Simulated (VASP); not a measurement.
# Nb3HAu2 (I-4m2) in VASP: single point with r2SCAN

Aim: the single point of Nb3HAu2 with r2SCAN.

Everything below comes from runs of VASP 6.6.1. Logs are shortened: lines on timing, memory, paths and dates and some standing lists are left out, and cuts for length are marked.

### Step 1. The cell of the first run

The structure is tetragonal, space group I-4m2 (No. 119). The conventional cell has a = 3.413 Å, b = 3.413 Å, c = 15.937 Å, α = 90.00°, β = 90.00°, γ = 90.00°. Nb (site symmetry 2mm) has 9 Nb at 2.84 to 3.41 Å and 5 Au at 2.88 to 3.42 Å and 2 H at 3.02 Å within 3.7 Å. Within 3.7 Å of Nb (site symmetry -4m2) lie 12 Nb at 2.84 to 3.41 Å and 2 Au at 3.06 Å. Au (site symmetry 2mm) has 2 H at 1.94 Å within 2.6 Å. H (site symmetry -4m2) has 4 Au at 1.94 Å within 2.6 Å.

### Step 2. Single point, r2SCAN

Contents of POSCAR:

```
Nb3HAu2
1.0
   -1.7066667985      1.7066667985      7.9686594194
    1.7066667985     -1.7066667985      7.9686594194
    1.7066667985      1.7066667985     -7.9686594194
Nb Au H
3 2 1
Direct
    0.4064023733      0.4064023733      0.0000000000
    0.5935976267      0.5935976267      0.0000000000
    0.0000000000      0.0000000000      0.0000000000
    0.1921214192      0.1921214192      0.0000000000
    0.8078785808      0.8078785808      0.0000000000
    0.2500000000      0.7500000000      0.5000000000
```

Contents of INCAR.step1:

```
PREC     = Accurate       # precision mode
ENCUT    = 550            # plane-wave cutoff, eV
ISMEAR   = 0              # smearing method
SIGMA    = 0.1            # smearing width, eV
LREAL    = F              # projectors in reciprocal space
LASPH    = T              # aspherical terms in the spheres
NELM     = 120            # most SCF steps
NBANDS   = 40             # bands
GGA      = PE             # functional
ALGO     = Normal         # electronic algorithm
EDIFF    = 1E-5           # SCF threshold, eV
LWAVE    = T              # write WAVECAR
LCHARG   = F              # write CHGCAR
GGA_COMPAT= F
```

Contents of INCAR.step2:

```
PREC     = Accurate       # precision mode
ENCUT    = 550            # plane-wave cutoff, eV
EDIFF    = 1E-6           # SCF threshold, eV
ISMEAR   = 0              # smearing method
SIGMA    = 0.1            # smearing width, eV
LREAL    = F              # projectors in reciprocal space
LASPH    = T              # aspherical terms in the spheres
NELM     = 120            # most SCF steps
ALGO     = Normal         # electronic algorithm
ISIF     = 2              # what is computed and relaxed
LWAVE    = F              # write WAVECAR
LCHARG   = F              # write CHGCAR
METAGGA  = R2SCAN         # meta-GGA
LMIXTAU  = T            
NBANDS   = 40             # bands
ISTART   = 1            
GGA_COMPAT= F
```

Contents of KPOINTS:

```
regular mesh
0
Gamma
  12 12 12
```

Potentials or basis: VASP PAW PBE potentials, release 64 (Nb_sv, Au, H).

Run with:

```sh
$ cat potpaw_PBE.64/Nb_sv/POTCAR potpaw_PBE.64/Au/POTCAR potpaw_PBE.64/H/POTCAR > POTCAR
$ cp INCAR.step1 INCAR
$ mpirun -np 1 vasp_std > vasp.out
$ cp INCAR.step2 INCAR
$ mpirun -np 1 vasp_std > vasp.out
```

OUTCAR:

```text
PREC = Accurate
   ENCUT = 550
   EDIFF = 1E-6
   ISMEAR = 0
   LREAL = F
   LASPH = T
   NELM = 120
   ISIF = 2
   METAGGA = R2SCAN
   ISTART = 1

 ion  position               nearest neighbor table
   1  0.406  0.406  0.000-   3 2.84   3 2.84   3 2.84   3 2.84   5 2.88   5 2.88   5 2.88   5 2.88
                             2 2.98
   2  0.594  0.594  0.000-   3 2.84   3 2.84   3 2.84   3 2.84   4 2.88   4 2.88   4 2.88   4 2.88
                             1 2.98
   3  0.000  0.000  0.000-   2 2.84   2 2.84   2 2.84   1 2.84   2 2.84   1 2.84   1 2.84   1 2.84
                             4 3.06   5 3.06
   4  0.192  0.192  0.000-   6 1.94   6 1.94   2 2.88   2 2.88   2 2.88   2 2.88   5 3.04   5 3.04
                             5 3.04   5 3.04   3 3.06
   5  0.808  0.808  0.000-   6 1.94   6 1.94   1 2.88   1 2.88   1 2.88   1 2.88   4 3.04   4 3.04
                             4 3.04   4 3.04   3 3.06
   6  0.250  0.750  0.500-   4 1.94   5 1.94   5 1.94   4 1.94

  LATTYP: Found a body centered tetragonal cell.
 ALAT       =     3.4133335970
 C/A-ratio  =     4.6691360179

  Lattice vectors:

 A1 = (  -1.7066667985,   1.7066667985,   7.9686594194)
 A2 = (   1.7066667985,  -1.7066667985,   7.9686594194)
 A3 = (   1.7066667985,   1.7066667985,  -7.9686594194)

Analysis of symmetry for initial positions (statically):
=====================================================================
 Subroutine PRICEL returns:
 Original cell was already a primitive cell.

 Routine SETGRP: Setting up the symmetry group for a
 body centered tetragonal supercell.

 Subroutine GETGRP returns: Found  8 space group operations
 (whereof  8 operations were pure point group operations)
 out of a pool of 16 trial point group operations.

The static configuration has the point symmetry D_2d.

Analysis of symmetry for dynamics (positions and initial velocities):
=====================================================================
 Subroutine PRICEL returns:
 Original cell was already a primitive cell.

 Routine SETGRP: Setting up the symmetry group for a
 body centered tetragonal supercell.

 Subroutine GETGRP returns: Found  8 space group operations
 (whereof  8 operations were pure point group operations)
 out of a pool of 16 trial point group operations.

The dynamic configuration has the point symmetry D_2d.

 Subroutine INISYM returns: Found  8 space group operations
 (whereof  8 operations are pure point group operations),
 and found     1 'primitive' translations

----------------------------------------------------------------------------------------
[... 106 lines left out ...]
   NFREE  =      0    steps in history (QN), initial steepest desc. (CG)
   ISIF   =      2    stress and relaxation
   ISYM   =      2    0-nonsym 1-usesym 2-fastsym
   POTIM  = 0.5000    time-step for ionic-motion
   TEBEG  =    0.0;   TEEND  =   0.0 temperature during run
   PSTRESS=    0.0 pullay stress
   NELECT =      62.0000    total number of electrons
   NUPDOWN=      -1.0000    fix difference up-down
   EMIN   =  10.00;   EMAX   =-10.00  energy-range for DOS
   EFERMI =   0.00;   METHOD = LEGACY
   ISMEAR =     0;   SIGMA  =   0.10  broadening in eV -4-tet -1-fermi 0-gaus
   EFERMI_NEDOS =   21; number of points for ismear=-14 and -15
   IALGO  =     38    algorithm
   IMIX   =      4    mixing-type and parameters
     AMIX     =   0.40;   BMIX     =  1.00
     AMIX_MAG =   1.60;   BMIX_MAG =  1.00
  volume/ion in A,a.u.               =      15.47       104.42
  Fermi-wavevector in a.u.,A,eV,Ry     =   1.430950  2.704104 27.859536  2.047618
  Thomas-Fermi vector in A             =   2.550740
   LORBIT       =      0    0 simple, 1 ext, 2 COOP (PROOUT), +10 PAW based schemes
   METAGGA = R2SCAN    functional components
   LHFCALC =     F    Hartree Fock is set to
   AEXX    =    0.0000 exact exchange contribution
   IVDW    =     0    specifies the selected vdW correction
   LEPSILON=     F    determine dielectric tensor
   LRPA    =     F    only Hartree local field effects (RPA)
 non-spin polarized calculation
 Gauss-broadening in eV      SIGMA  =   0.10
  energy-cutoff  :      550.00
  volume of cell :       92.84
 maximum number of plane-waves:      2763
   NGX = 31   NGY = 31   NGZ = 31

 number of electron      62.0000003 magnetization

 Free energy of the ion-electron system (eV)
  ---------------------------------------------------
  ext. energy  EPLUGINS =         0.00000000
  ---------------------------------------------------
  free energy    TOTEN  =      -179.13842815 eV

  energy without entropy =     -179.12642660  energy(sigma->0) =     -179.13242737

 E-fermi :  10.5526     XC(G=0): -13.4344

 val. band max:       10.5435601367   @ k =   0.5000   0.0000  -0.0000
 cond. band min:      10.5536486103   @ k =  -0.0833   0.2500   0.0833
 fundamental gap:      0.0100884736
 Fermi energy:        10.5526478838

 k-point     1 :       0.0000    0.0000    0.0000
  band No.  band energies     occupation
      1     -46.3892      2.00000
      2     -46.3198      2.00000
      3     -45.5128      2.00000
      4     -21.8795      2.00000
      5     -21.7925      2.00000
      6     -21.7925      2.00000
[... 1021 lines left out ...]
     39      14.2177      0.00000
     40      14.7996      0.00000

 [... further k-points ...]

------------------------ aborting loop because EDIFF is reached ----------------------------------------

  FORCE on cell =-STRESS in cart. coord.  units (eV):
  Direction    XX          YY          ZZ          XY          YZ          ZX
  --------------------------------------------------------------------------------------
  -------------------------------------------------------------------------------------
  Total       -0.0392440     -0.0392440     -0.0717132      0.0000000      0.0000000     -0.0000000
  in kB       -0.6772369     -0.6772369     -1.2375612      0.0000000      0.0000000     -0.0000000
  external PRESSURE =      -0.8640117 kB  Pullay stress =       0.0000000 kB

 VOLUME and BASIS-vectors are now :
 -----------------------------------------------------------------------------
  energy-cutoff  :      550.00
  volume of cell :       92.84
      direct lattice vectors                 reciprocal lattice vectors
    -1.706666798  1.706666798  7.968659419     0.000000000  0.292968727  0.062745811
     1.706666798 -1.706666798  7.968659419     0.292968727  0.000000000  0.062745811
     1.706666798  1.706666798 -7.968659419     0.292968727  0.292968727  0.000000000

 POSITION                                       TOTAL-FORCE (eV/Angst)
 -----------------------------------------------------------------------------------
      0.00000      0.00000      6.47696         0.000000     -0.000000      0.025051
      0.00000      0.00000      9.46035         0.000000     -0.000000     -0.025051
      0.00000      0.00000      0.00000         0.000000     -0.000000      0.000000
      0.00000      0.00000      3.06190        -0.000000      0.000000     -0.013853
      0.00000      0.00000     12.87542        -0.000000      0.000000      0.013853
      1.70667     -0.00000      3.98433         0.000000     -0.000000      0.000000
 -----------------------------------------------------------------------------------
    total drift:                               -0.000000      0.000000     -0.000000

  FREE ENERGIE OF THE ION-ELECTRON SYSTEM (eV)
  ---------------------------------------------------
  free  energy   TOTEN  =      -179.1384281452 eV

  energy  without entropy=     -179.1264265951  energy(sigma->0) =     -179.13242737
```

OUTCAR.step1:

```text
PREC = Accurate
   ENCUT = 550
   ISMEAR = 0
   LREAL = F
[... 1274 lines left out ...]
      0.00000      0.00000      0.00000        -0.000000      0.000000     -0.000000
      0.00000      0.00000      3.06190         0.000000     -0.000000      0.018476
      0.00000      0.00000     12.87542         0.000000     -0.000000     -0.018476
      1.70667     -0.00000      3.98433        -0.000000      0.000000     -0.000000
 -----------------------------------------------------------------------------------
    total drift:                               -0.000000      0.000000     -0.000000

  FREE ENERGIE OF THE ION-ELECTRON SYSTEM (eV)
  ---------------------------------------------------
  free  energy   TOTEN  =       -40.3533447637 eV

  energy  without entropy=      -40.3403348311  energy(sigma->0) =      -40.34683980
```

OSZICAR.step1:

```text
N       E                     dE             d eps       ncg     rms          rms(c)
DAV:   1     0.707187941174E+03    0.70719E+03   -0.34240E+04 13040   0.166E+03
DAV:   2     0.687690272419E+01   -0.70031E+03   -0.67352E+03 15040   0.591E+02
DAV:   3    -0.420259493372E+02   -0.48903E+02   -0.46849E+02 22568   0.120E+02
DAV:   4    -0.455173993729E+02   -0.34915E+01   -0.34522E+01 21288   0.274E+01
DAV:   5    -0.456577538879E+02   -0.14035E+00   -0.13999E+00 20416   0.588E+00    0.175E+01
DAV:   6    -0.416772316555E+02    0.39805E+01   -0.29818E+01 17816   0.437E+01    0.144E+01
DAV:   7    -0.404664379262E+02    0.12108E+01   -0.52860E+00 20400   0.170E+01    0.551E+00
DAV:   8    -0.403864520128E+02    0.79986E-01   -0.13581E+00 20560   0.680E+00    0.217E+00
DAV:   9    -0.403560335448E+02    0.30418E-01   -0.24944E-01 20824   0.368E+00    0.178E+00
DAV:  10    -0.403570246641E+02   -0.99112E-03   -0.68931E-02 20160   0.186E+00    0.726E-01
DAV:  11    -0.403534904787E+02    0.35342E-02   -0.26455E-02 18160   0.120E+00    0.134E-01
DAV:  12    -0.403533501416E+02    0.14034E-03   -0.31358E-03 22112   0.425E-01    0.697E-02
DAV:  13    -0.403533471229E+02    0.30187E-05   -0.17380E-04 19264   0.103E-01    0.297E-02
DAV:  14    -0.403533447637E+02    0.23592E-05   -0.77436E-05 16080   0.557E-02
   1 F= -.40353345E+02 E0= -.40346840E+02  d E =-.130099E-01
```

Wall time 2.5 h (1 thread of Intel Xeon Platinum 8488C (Sapphire Rapids), shared host); peak memory 1.1 GiB.

What came out:

```yaml
Free_energy: -179.1384 eV
Pressure: -0.1 GPa
Largest_force: 0.025 eV/Å
Band_gap_on_the_k_mesh: zero (bands 31 and 32 overlap by 0.67 eV)
```

Forces on the atoms (eV/Å):
```
Nb   0.000  0.000  0.025
Nb   0.000  0.000 -0.025
Nb   0.000  0.000  0.000
Au   0.000  0.000 -0.014
Au   0.000  0.000  0.014
H    0.000  0.000  0.000
```

Caveat: the PAW data sets were made with another functional, which shifts forces and pressure a little; spin-orbit coupling is left out, which moves the levels of the heavy elements.
